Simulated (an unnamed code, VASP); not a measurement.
CdTe in VASP and in the unnamed code

```
Cd Te
1.0
     4.68030    0.00000    0.00000
    -2.34015    4.05326    0.00000
     0.00000    0.00000   34.39304
Cd Te
9 9
Direct
  0.00000 0.00000 0.00000
  0.33333 0.66667 0.11111
  0.66667 0.33333 0.22222
  0.00000 0.00000 0.33333
  0.33333 0.66667 0.44444
  0.66667 0.33333 0.55556
  0.00000 0.00000 0.66667
  0.33333 0.66667 0.77778
  0.66667 0.33333 0.88889
  0.00000 0.00000 0.08333
  0.33333 0.66667 0.19444
  0.66667 0.33333 0.30556
  0.00000 0.00000 0.41667
  0.33333 0.66667 0.52778
  0.66667 0.33333 0.63889
  0.00000 0.00000 0.75000
  0.33333 0.66667 0.86111
  0.66667 0.33333 0.97222
```

Alike in both runs: task single point; functional PBE; k mesh 9 × 9 × 1; occupations gaussian, width 0.03 eV; no spin polarisation.

|  | VASP | unnamed code |
| --- | --- | --- |
| version | VASP 6.6.1 | unnamed code |
| potentials or method | VASP PAW PBE potentials, release 64 (Cd, Te), cutoff 400 eV | scalar-relativistic, plane waves, PAW |
| valence electrons in the cell | 162 | 324 |

|  | VASP | unnamed code | unnamed code less VASP |
| --- | --- | --- | --- |
| gap on the k mesh at the Fermi level (eV) | 0.58 | 0.58 | +0.003 |
| least direct gap on the mesh (eV) | 0.58 | 0.58 | +0.003 |

The functional is the same, so the differences come from potentials, cutoffs and numerics. VASP's potentials hold 162 valence electrons a cell and the unnamed code's 324, so a difference there can come from the potentials and not from the codes. The unnamed code's warnings: structure snapped to symmetry.

Spin-orbit coupling is off throughout.

How long it took:

- unnamed code: 54 s of wall time on 4 threads of an Intel Xeon at 2.7 GHz, started by `dft run input.yaml --threads 4 --pin off --max-ram 12288MiB --backend cpu --events-out ev --progress --plain --runs-dir out`.

Each run was timed once on a host shared with other jobs, which can slow it. A time includes anything else that the run computed. The unnamed code was a development build.
